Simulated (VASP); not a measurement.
# CaHF (P4/nmm) in VASP: notebook, part 2 of 2

VASP 6.6.1. The steps go on from the part before.

## (3) Relaxation of cell and atoms, r2SCAN

This run uses another cell than the first one, of 12.10 Å³/atom.

POSCAR reads:

```
CaHF
1.0
    3.4429620000      0.0000000000      0.0000000000
    0.0000000000      3.4429620000      0.0000000000
    0.0000000000      0.0000000000      6.1237080000
F H Ca
2 2 2
Direct
    0.2500000000      0.2500000000      0.6495000000
    0.7500000000      0.7500000000      0.3505000000
    0.7500000000      0.2500000000      0.0000000000
    0.2500000000      0.7500000000      0.0000000000
    0.2500000000      0.2500000000      0.1949000000
    0.7500000000      0.7500000000      0.8051000000
```

INCAR.step1 reads:

```
SYSTEM = CaHF
PREC = Accurate
ENCUT = 660
ISMEAR = 1
SIGMA = 0.1398
LREAL = .False.
LASPH = .True.
NELM = 120
GGA = PE
ALGO = Normal
EDIFF = 1E-5
LWAVE = .True.
LCHARG = .False.
GGA_COMPAT = .False.
IBRION = 2
ISIF = 3
EDIFFG = -0.005
NELMIN = 4
NSW = 100
```

INCAR.step2 reads:

```
SYSTEM = CaHF
PREC = Accurate
ENCUT = 660
EDIFF = 1E-7
ISMEAR = 1
SIGMA = 0.1398
LREAL = .False.
LASPH = .True.
NELM = 120
ALGO = Normal
ISIF = 3
LWAVE = .False.
LCHARG = .False.
METAGGA = R2SCAN
LMIXTAU = .True.
IBRION = 2
NSW = 100
EDIFFG = -0.03
ISTART = 1
GGA_COMPAT = .False.
NELMIN = 4
```

KPOINTS reads:

```
Automatic mesh
0
Gamma
  7 7 4
  0 0 0
```

Potentials or basis: VASP PAW PBE potentials, release 64 (F, H, Ca_sv).

Launch:

```
$ cat potpaw_PBE.64/F/POTCAR potpaw_PBE.64/H/POTCAR potpaw_PBE.64/Ca_sv/POTCAR > POTCAR
$ cp INCAR.step1 INCAR
$ mpirun -np 1 vasp_std > vasp.out
$ cp INCAR.step2 INCAR
$ mpirun -np 1 vasp_std > vasp.out
```

OUTCAR:

```text
SYSTEM = CaHF
   PREC = Accurate
   ENCUT = 660
   EDIFF = 1E-7
   ISMEAR = 1
   LREAL = .False.
   LASPH = .True.
   NELM = 120
   ISIF = 3
   METAGGA = R2SCAN
   IBRION = 2
   NSW = 100
   EDIFFG = -0.03
   ISTART = 1
   NELMIN = 4

 ion  position               nearest neighbor table
   1  0.250  0.250  0.650-
   2  0.750  0.750  0.350-
   3  0.750  0.250  0.000-
   4  0.250  0.750  0.000-
   5  0.250  0.250  0.195-
   6  0.750  0.750  0.805-

  LATTYP: Found a simple tetragonal cell.
 ALAT       =     3.4429620000
 C/A-ratio  =     1.7786162031

  Lattice vectors:

 A1 = (   3.4429620000,   0.0000000000,   0.0000000000)
 A2 = (   0.0000000000,   3.4429620000,   0.0000000000)
 A3 = (   0.0000000000,   0.0000000000,   6.1237080000)

Analysis of symmetry for initial positions (statically):
=====================================================================
 Subroutine PRICEL returns:
 Original cell was already a primitive cell.

 Routine SETGRP: Setting up the symmetry group for a
 simple tetragonal supercell.

 Subroutine GETGRP returns: Found 16 space group operations
 (whereof  4 operations were pure point group operations)
 out of a pool of 16 trial point group operations.

The static configuration has the point symmetry C_2h.
 The point group associated with its full space group is D_4h.

Analysis of symmetry for dynamics (positions and initial velocities):
=====================================================================
 Subroutine PRICEL returns:
 Original cell was already a primitive cell.

 Routine SETGRP: Setting up the symmetry group for a
[... 135 lines left out ...]
     AMIX_MAG =   1.60;   BMIX_MAG =  1.00
  volume/ion in A,a.u.               =      12.10        81.64
  Fermi-wavevector in a.u.,A,eV,Ry     =   1.295834  2.448771 22.846707  1.679186
  Thomas-Fermi vector in A             =   2.427329
   LORBIT       =      0    0 simple, 1 ext, 2 COOP (PROOUT), +10 PAW based schemes
   METAGGA = R2SCAN    functional components
   LHFCALC =     F    Hartree Fock is set to
   AEXX    =    0.0000 exact exchange contribution
   IVDW    =     0    specifies the selected vdW correction
   LEPSILON=     F    determine dielectric tensor
   LRPA    =     F    only Hartree local field effects (RPA)
 conjugate gradient relaxation of ions
 non-spin polarized calculation
 Methfessel and Paxton  Order N= 1 SIGMA  =   0.14
  energy-cutoff  :      660.00
  volume of cell :       72.59
 maximum number of plane-waves:      2818
 NGX is ok and might be reduce to    30

--------------------------------------- Ionic step        1  -------------------------------------------

 number of electron      35.9999992 magnetization

 Free energy of the ion-electron system (eV)
  ---------------------------------------------------
  ext. energy  EPLUGINS =         0.00000000
  ---------------------------------------------------
  free energy    TOTEN  =       -40.70517844 eV

  energy without entropy =      -40.70700734  energy(sigma->0) =      -40.70578807

------------------------ aborting loop because EDIFF is reached ----------------------------------------

  FORCE on cell =-STRESS in cart. coord.  units (eV):
  Direction    XX          YY          ZZ          XY          YZ          ZX
  --------------------------------------------------------------------------------------
  -------------------------------------------------------------------------------------
  Total        0.7452027      0.7452027     -0.0172553     -0.0000000      0.0000000     -0.0000000
  in kB       16.4477333     16.4477333     -0.3808505     -0.0000000      0.0000000     -0.0000000
  external PRESSURE =      10.8382054 kB  Pullay stress =       0.0000000 kB
[... 307 lines left out ...]
--------------------------------------- Ionic step        9  -------------------------------------------

 number of electron      35.9999993 magnetization

 Free energy of the ion-electron system (eV)
  ---------------------------------------------------
  ext. energy  EPLUGINS =         0.00000000
  ---------------------------------------------------
  free energy    TOTEN  =       -41.50751819 eV

  energy without entropy =      -41.50823837  energy(sigma->0) =      -41.50775825

 E-fermi :   2.2230     XC(G=0): -10.3679

 val. band max:        2.1688860395   @ k =   0.0000   0.0000   0.5000
 cond. band min:       5.8404901504   @ k =   0.0000   0.0000   0.5000
 fundamental gap:      3.6716041109
 Fermi energy:         2.2229958142

 k-point     1 :       0.0000    0.0000    0.0000
  band No.  band energies     occupation
      1     -38.6927      2.00000
      2     -38.6557      2.00000
      3     -22.8390      2.00000
      4     -22.3829      2.00000
      5     -18.7609      2.00000
      6     -18.7609      2.00000
[... 589 lines left out ...]
     21       8.5162      0.00000
     22       8.5637      0.00000

 [... further k-points ...]

------------------------ aborting loop because EDIFF is reached ----------------------------------------

  FORCE on cell =-STRESS in cart. coord.  units (eV):
  Direction    XX          YY          ZZ          XY          YZ          ZX
  --------------------------------------------------------------------------------------
  -------------------------------------------------------------------------------------
  Total        0.0279516      0.0279516     -0.0441432      0.0000000      0.0000000      0.0000000
  in kB        0.6409490      0.6409490     -1.0122316      0.0000000      0.0000000      0.0000000
  external PRESSURE =       0.0898888 kB  Pullay stress =       0.0000000 kB
[... 21 lines left out ...]
  FREE ENERGIE OF THE ION-ELECTRON SYSTEM (eV)
  ---------------------------------------------------
  free  energy   TOTEN  =       -41.5075181929 eV

  energy  without entropy=      -41.5082383739  energy(sigma->0) =      -41.50775825

 reached required accuracy - stopping structural energy minimisation
```

Run time: 22 min. Hardware: 1 thread of Intel Xeon 6975P-C (Granite Rapids), shared host; peak memory 0.29 GiB.

What came out:

| Quantity | Value |
| --- | --- |
| Free energy | -41.5075 eV |
| Relaxed volume | 11.65 Å³/atom |
| Relaxed cell | a = 3.429 Å, b = 3.429 Å, c = 5.942 Å, α = 90.00°, β = 90.00°, γ = 90.00° |
| Space group after relaxing (to 0.1 Å) | P4/nmm (No. 129) |
| Energy gained by relaxing | 133.7 meV/atom |
| Ionic steps | 9 |
| Pressure after relaxing | 0.0 GPa |
| Largest force after relaxing | 0.006 eV/Å |
| Band gap on the k mesh | 3.67 eV |

Forces in eV/Å, atoms in the order of the input:
```
F    0.000  0.000 -0.006
F    0.000  0.000  0.006
H    0.000  0.000  0.000
H    0.000  0.000  0.000
Ca   0.000  0.000 -0.001
Ca   0.000  0.000  0.001
```

The path:
```csv
step,energy change (eV),largest force (eV/Å),pressure (GPa),volume (Å³)
1,0.0000,2.9877,1.08,72.59
2,-0.5743,1.0207,-2.50,73.45
3,-0.6361,0.6316,-3.64,73.85
4,-0.7299,0.5945,-1.28,70.75
5,-0.7570,0.4941,1.40,68.13
6,-0.7892,0.2074,1.34,68.40
7,-0.7968,0.0274,1.40,68.62
8,-0.8021,0.0112,-0.24,70.11
9,-0.8023,0.0056,0.01,69.87
```

Final structure:
```yaml
crystal:
  lattice:
    - [3.42923, 0.00000, 0.00000]
    - [0.00000, 3.42923, 0.00000]
    - [0.00000, 0.00000, 5.94157]
  atoms:
    - { symbol: F, position: [0.25000, 0.25000, 0.63273] }
    - { symbol: F, position: [0.75000, 0.75000, 0.36727] }
    - { symbol: H, position: [0.75000, 0.25000, 0.00000] }
    - { symbol: H, position: [0.25000, 0.75000, 0.00000] }
    - { symbol: Ca, position: [0.25000, 0.25000, 0.23703] }
    - { symbol: Ca, position: [0.75000, 0.75000, 0.76297] }
```

Caveat: the PAW data sets were made with another functional, which shifts forces and pressure a little. A k mesh can miss the band edges.
